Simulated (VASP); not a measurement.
# Tl3ICl2 in VASP: further runs

Tl3ICl2 is run at these levels: PBE; tasks: single point.

Everything below comes from runs of VASP 6.6.1. Logs are shortened: lines on timing, memory, paths and dates and some standing lists are left out, and cuts for length are marked.

**1. The cell of the first run**

The typed cell holds 12 atoms: a = 4.755 Å, b = 8.194 Å, c = 11.665 Å, α = 90.33°, β = 89.98°, γ = 89.97°.

**2. Single point, PBE**

Input file INCAR:

```
ALGO = Normal
EDIFF = 1E-6
ENCUT = 520
GGA = PE
ISIF = 2
ISMEAR = 0
LASPH = T
LCHARG = T
LELF = T
LREAL = F
LVHAR = T
LWAVE = F
NBANDS = 72
NELM = 100
PREC = Accurate
SIGMA = 0.1
```

Input file KPOINTS:

```
k-points
0
Gamma
  4 2 1
```

Input file POSCAR:

```
Tl3ICl2
1.0
    2.3767666130     -4.1186105437     -0.0006615817
   -7.0950404094     -4.0994400830      0.0232409273
    0.0298204168      0.0145575333    -11.6648139733
Tl I Cl
6 2 4
Direct
    0.4996928949      0.8340719140      0.6902083776
    1.0006980537      0.3340442217      0.6902372898
    1.0004033686      0.6659719896      0.3097018994
    0.4995034130      0.1660210970      0.3098640025
   -0.0005690510     -0.0000752552      0.0000909742
    0.4998039285      0.4998722898      0.0000721860
   -0.0004527957     -0.0000295349      0.4999056915
    0.5007827660      0.5000959767      0.5000446966
    0.5006818587      0.8331684052      0.1555437164
    0.9993216449      0.3330906047      0.1554876528
    0.9993294017      0.6668330409      0.8444134925
    0.5008045166      0.1669352505      0.8444300206
```

Potentials or basis: VASP PAW PBE potentials, release 64 (Tl_d, I, Cl).

Started as:

```sh
cat potpaw_PBE.64/Tl_d/POTCAR potpaw_PBE.64/I/POTCAR potpaw_PBE.64/Cl/POTCAR > POTCAR
mpirun -np 1 vasp_std > vasp.out
```

OUTCAR:

```text
EDIFF = 1E-6
   ENCUT = 520
   GGA = PE
   ISIF = 2
   ISMEAR = 0
   LASPH = T
   LREAL = F
   NELM = 100
   PREC = Accurate

 ion  position               nearest neighbor table
   1  0.500  0.834  0.690-  12 3.26  11 3.28  11 3.29   8 3.51   7 3.53   7 3.53
   2  0.001  0.334  0.690-  11 3.26  12 3.28  12 3.29   7 3.51   8 3.53   8 3.53
   3  0.000  0.666  0.310-  10 3.26   9 3.28   9 3.29   7 3.51   8 3.53   8 3.53
   4  0.500  0.166  0.310-   9 3.26  10 3.29  10 3.29   8 3.51   7 3.53   7 3.53
   5  0.999  1.000  0.000-  10 3.27  11 3.27   9 3.29  12 3.29   9 3.30  12 3.30
   6  0.500  0.500  0.000-  12 3.27   9 3.27  10 3.29  11 3.29  10 3.29  11 3.30
   7  1.000  1.000  0.500-   3 3.51   2 3.51   4 3.53   4 3.53   1 3.53   1 3.53
   8  0.501  0.500  0.500-   1 3.51   4 3.51   3 3.53   2 3.53   2 3.53   3 3.53
   9  0.501  0.833  0.156-   4 3.26   6 3.27   3 3.28   3 3.29   5 3.29   5 3.30
  10  0.999  0.333  0.155-   3 3.26   5 3.27   4 3.29   4 3.29   6 3.29   6 3.29
  11  0.999  0.667  0.844-   2 3.26   5 3.27   1 3.28   1 3.29   6 3.29   6 3.30
  12  0.501  0.167  0.844-   1 3.26   6 3.27   2 3.28   2 3.29   5 3.29   5 3.30

  LATTYP: Found a triclinic cell.
 ALAT       =    14.2172367911
 B/A-ratio  =     0.5763594432
 C/A-ratio  =     0.3344675818
 COS(alpha) =     0.0005319251
 COS(beta)  =     0.0005822453
 COS(gamma) =     0.5717040051

  Lattice vectors:

 A1 = (   7.0652199926,   4.0848825497,  11.6415730460)
 A2 = (   7.0950404094,   4.0994400830,  -0.0232409273)
 A3 = (  -2.3767666130,   4.1186105437,   0.0006615817)

Analysis of symmetry for initial positions (statically):
=====================================================================
 Subroutine PRICEL returns:
 Original cell was already a primitive cell.

 Routine SETGRP: Setting up the symmetry group for a
 triclinic supercell.

 Subroutine GETGRP returns: Found  1 space group operations
 (whereof  1 operations were pure point group operations)
 out of a pool of  2 trial point group operations.

The static configuration has the point symmetry C_1 .

Analysis of symmetry for dynamics (positions and initial velocities):
=====================================================================
 Subroutine PRICEL returns:
 Original cell was already a primitive cell.

 Routine SETGRP: Setting up the symmetry group for a
 triclinic supercell.

 Subroutine GETGRP returns: Found  1 space group operations
 (whereof  1 operations were pure point group operations)
 out of a pool of  2 trial point group operations.

The dynamic configuration has the point symmetry C_1 .

 Subroutine INISYM returns: Found  1 space group operations
 (whereof  1 operations are pure point group operations),
 and found     1 'primitive' translations

----------------------------------------------------------------------------------------

                                     Primitive cell

  volume of cell :     454.5172

  direct lattice vectors                    reciprocal lattice vectors
     2.376766613 -4.118610544 -0.000661582     0.105208046 -0.182086907  0.000041716
    -7.095040409 -4.099440083  0.023240927    -0.105700806 -0.060997736 -0.000346342
     0.029820417  0.014557533-11.664813973    -0.000216565 -0.000111204 -0.085728592

  length of vectors
     4.755204810  8.194238680 11.664861174     0.210295926  0.122038945  0.085728938

  position of ions in fractional coordinates (direct lattice)
     0.499692895  0.834071914  0.690208378
     0.000698054  0.334044222  0.690237290
     0.000403369  0.665971990  0.309701899
     0.499503413  0.166021097  0.309864002
     0.999430949  0.999924745  0.000090974
     0.499803929  0.499872290  0.000072186
     0.999547204  0.999970465  0.499905691
     0.500782766  0.500095977  0.500044697
     0.500681859  0.833168405  0.155543716
     0.999321645  0.333090605  0.155487653
     0.999329402  0.666833041  0.844413493
     0.500804517  0.166935251  0.844430021

  ion indices of the primitive-cell ions
   primitive index   ion index
                 1           1
                 2           2
                 3           3
                 4           4
                 5           5
                 6           6
                 7           7
                 8           8
                 9           9
                10          10
                11          11
                12          12

----------------------------------------------------------------------------------------

 KPOINTS: k-points

Automatic generation of k-mesh.
 Grid dimensions read from file:
 generate k-points for:    4    2    1

 Generating k-lattice:

  Cartesian coordinates                     Fractional coordinates (reciprocal lattice)
     0.026302011 -0.045521727  0.000010429     0.250000000  0.000000000  0.000000000
    -0.052850403 -0.030498868 -0.000173171     0.000000000  0.500000000  0.000000000
    -0.000216565 -0.000111204 -0.085728592    -0.000000000  0.000000000  1.000000000

  Length of vectors
     0.052573982  0.061019472  0.085728938

  Shift w.r.t. Gamma in fractional coordinates (k-lattice)
     0.000000000  0.000000000  0.000000000

 Subroutine IBZKPT returns following result:
 ===========================================

 Found      6 irreducible k-points:

 Following reciprocal coordinates:
            Coordinates               Weight
  0.000000  0.000000  0.000000      1.000000
  0.250000  0.000000 -0.000000      2.000000
  0.500000  0.000000 -0.000000      1.000000
 -0.000000  0.500000  0.000000      1.000000
  0.250000  0.500000  0.000000      2.000000
  0.500000  0.500000  0.000000      1.000000
   k-points           NKPTS =      6   k-points in BZ     NKDIM =      6   number of bands    NBANDS=     72
   number of dos      NEDOS =    301   number of ions     NIONS =     12
   total plane-waves  NPLWV = 207360
   dimension x,y,z NGX =    36 NGY =   64 NGZ =   90
   dimension x,y,z NGXF=    72 NGYF=  128 NGZF=  180
   ions per type =               6   2   4
   NGX,Y,Z   is equivalent  to a cutoff of  12.59, 12.98, 12.83 a.u.
   NGXF,Y,Z  is equivalent  to a cutoff of  25.17, 25.97, 25.65 a.u.
 SYSTEM =  unknown system
   PREC   = accura    normal or accurate (medium, high low for compatibility)
   ISTART =      0    job   : 0-new  1-cont  2-samecut
   ICHARG =      2    charge: 1-file 2-atom 10-const
   ISPIN  =      1    spin polarized calculation?
   LNONCOLLINEAR =      F non collinear calculations
   LSORBIT =      F    spin-orbit coupling
   LASPH  =      T    aspherical Exc in radial PAW
   ENCUT  =  520.0 eV  38.22 Ry    6.18 a.u.   8.84 15.24 21.69*2*pi/ulx,y,z
   NELM   =    100;   NELMIN=  2; NELMDL= -5     # of ELM steps
   EDIFF  = 0.1E-05   stopping-criterion for ELM
   LREAL  =      F    real-space projection
   EDIFFG = 0.1E-04   stopping-criterion for IOM
   NSW    =      0    number of steps for IOM
   IBRION =     -1    ionic relax: 0-MD 1-quasi-New 2-CG
   NFREE  =      0    steps in history (QN), initial steepest desc. (CG)
   ISIF   =      2    stress and relaxation
   ISYM   =      2    0-nonsym 1-usesym 2-fastsym
   POTIM  = 0.5000    time-step for ionic-motion
   TEBEG  =    0.0;   TEEND  =   0.0 temperature during run
   PSTRESS=    0.0 pullay stress
   NELECT =     120.0000    total number of electrons
   NUPDOWN=      -1.0000    fix difference up-down
   EMIN   =  10.00;   EMAX   =-10.00  energy-range for DOS
   EFERMI =   0.00;   METHOD = LEGACY
   ISMEAR =     0;   SIGMA  =   0.10  broadening in eV -4-tet -1-fermi 0-gaus
   EFERMI_NEDOS =   21; number of points for ismear=-14 and -15
   IALGO  =     38    algorithm
   IMIX   =      4    mixing-type and parameters
     AMIX     =   0.40;   BMIX     =  1.00
     AMIX_MAG =   1.60;   BMIX_MAG =  1.00
  volume/ion in A,a.u.               =      37.88       255.60
  Fermi-wavevector in a.u.,A,eV,Ry     =   1.050232  1.984650 15.007045  1.102987
  Thomas-Fermi vector in A             =   2.185227
   LORBIT       =      0    0 simple, 1 ext, 2 COOP (PROOUT), +10 PAW based schemes
   GGA     = PE    functional components
   LHFCALC =     F    Hartree Fock is set to
   AEXX    =    0.0000 exact exchange contribution
   IVDW    =     0    specifies the selected vdW correction
   LEPSILON=     F    determine dielectric tensor
   LRPA    =     F    only Hartree local field effects (RPA)
 non-spin polarized calculation
 Gauss-broadening in eV      SIGMA  =   0.10
  energy-cutoff  :      520.00
  volume of cell :      454.52
 maximum number of plane-waves:     12254
 NGX is ok and might be reduce to    36
   NGX = 17   NGY = 31   NGZ = 43

 number of electron     119.9999994 magnetization

 Free energy of the ion-electron system (eV)
  ---------------------------------------------------
  ext. energy  EPLUGINS =         0.00000000
  ---------------------------------------------------
  free energy    TOTEN  =       -34.61138369 eV

  energy without entropy =      -34.61138369  energy(sigma->0) =      -34.61138369

 E-fermi :   1.8235     XC(G=0):  -7.9433

 val. band max:        1.3481874729   @ k =   0.0000   0.0000   0.0000
 cond. band min:       4.5350001811   @ k =   0.5000   0.5000   0.0000
 fundamental gap:      3.1868127082
 Fermi energy:         1.8235036211

 k-point     1 :       0.0000    0.0000    0.0000
  band No.  band energies     occupation
      1     -12.1573      2.00000
      2     -12.0813      2.00000
      3     -12.0742      2.00000
      4     -12.0668      2.00000
      5      -9.7818      2.00000
      6      -9.6659      2.00000
[... 64 lines left out ...]
     71       6.2585      0.00000
     72       6.4561      0.00000
[... 373 lines left out ...]
     71       6.4796      0.00000
     72       6.4829      0.00000

------------------------ aborting loop because EDIFF is reached ----------------------------------------

  FORCE on cell =-STRESS in cart. coord.  units (eV):
  Direction    XX          YY          ZZ          XY          YZ          ZX
  --------------------------------------------------------------------------------------
  -------------------------------------------------------------------------------------
  Total       -0.1182208     -0.1246763     -0.1251489     -0.0056608     -0.0028429      0.0020332
  in kB       -0.4167293     -0.4394850     -0.4411510     -0.0199543     -0.0100212      0.0071672
  external PRESSURE =      -0.4324551 kB  Pullay stress =       0.0000000 kB

 VOLUME and BASIS-vectors are now :
 -----------------------------------------------------------------------------
  energy-cutoff  :      520.00
  volume of cell :      454.52
      direct lattice vectors                 reciprocal lattice vectors
     2.376766613 -4.118610544 -0.000661582     0.105208046 -0.182086907  0.000041716
    -7.095040409 -4.099440083  0.023240927    -0.105700806 -0.060997736 -0.000346342
     0.029820417  0.014557533-11.664813973    -0.000216565 -0.000111204 -0.085728592

 POSITION                                       TOTAL-FORCE (eV/Angst)
 -----------------------------------------------------------------------------------
     -4.70954     -5.46722     -8.03210         0.000418     -0.000043     -0.001449
     -2.34781     -1.36222     -8.04373        -0.000198      0.000701     -0.000861
     -4.71490     -2.72727     -3.59714        -0.000043      0.000132     -0.000498
      0.01852     -2.73334     -3.61098         0.000032     -0.000607      0.000921
     -4.71909     -8.21540      0.02152         0.000537     -0.001345      0.001678
     -2.35869     -4.10769      0.01044        -0.000298     -0.000387      0.001637
     -4.70423     -8.20879     -5.80873        -0.000021     -0.000286     -0.000573
     -2.34305     -4.10536     -5.82164        -0.000276      0.001126      0.001388
     -4.71672     -5.47537     -1.79536         0.000036      0.001136     -0.003090
      0.01650     -5.47904     -1.80665         0.000904     -0.000225     -0.003269
     -2.33085     -6.83720     -9.83509        -0.000278     -0.001108      0.002292
      0.03106     -2.73467     -9.84657        -0.000813      0.000907      0.001824
 -----------------------------------------------------------------------------------
    total drift:                                0.000029      0.000050     -0.000044

  FREE ENERGIE OF THE ION-ELECTRON SYSTEM (eV)
  ---------------------------------------------------
  free  energy   TOTEN  =       -34.6113836915 eV

  energy  without entropy=      -34.6113836915  energy(sigma->0) =      -34.61138369
```

Run time: 2.7 min. Hardware: 1 thread of Intel Xeon 6975P-C (Granite Rapids), shared host; peak memory 0.55 GiB.

What came out:

| Property | Result |
| --- | --- |
| Free energy | -34.6114 eV |
| Pressure | 0.0 GPa |
| Largest force | 0.003 eV/Å |
| Band gap on the k mesh | 3.19 eV |

Forces in eV/Å, atoms in the order of the input:
```
Tl   0.000  0.000 -0.001
Tl   0.000  0.001 -0.001
Tl   0.000  0.000  0.000
Tl   0.000 -0.001  0.001
Tl   0.001 -0.001  0.002
Tl   0.000  0.000  0.002
I    0.000  0.000 -0.001
I    0.000  0.001  0.001
Cl   0.000  0.001 -0.003
Cl   0.001  0.000 -0.003
Cl   0.000 -0.001  0.002
Cl  -0.001  0.001  0.002
```

Levels at points of the mesh, in eV from the valence-band top:
```tsv
k point	band 56	band 57	band 58	band 59	band 60	band 61	band 62	band 63	band 64	band 65
(0.00, 0.00, 0.00)	-0.49	-0.46	-0.45	-0.27	0.00	3.19	3.25	3.28	3.47	4.32
(0.50, 0.00, 0.00)	-0.99	-0.56	-0.56	-0.28	-0.28	3.20	3.20	4.03	4.03	4.13
(0.00, 0.50, 0.00)	-0.65	-0.58	-0.58	-0.15	-0.15	3.20	3.20	4.07	4.07	4.15
(0.50, 0.50, 0.00)	-0.80	-0.55	-0.55	-0.27	-0.27	3.19	3.19	3.29	3.29	4.30
```

Caveat: the k points lie up to 0.54 Å⁻¹ apart; spin-orbit coupling is left out, which moves the levels of the heavy elements; an odd mesh through Γ misses points on the zone boundary, where band edges can lie.

(Continued in part 2 of 2.)
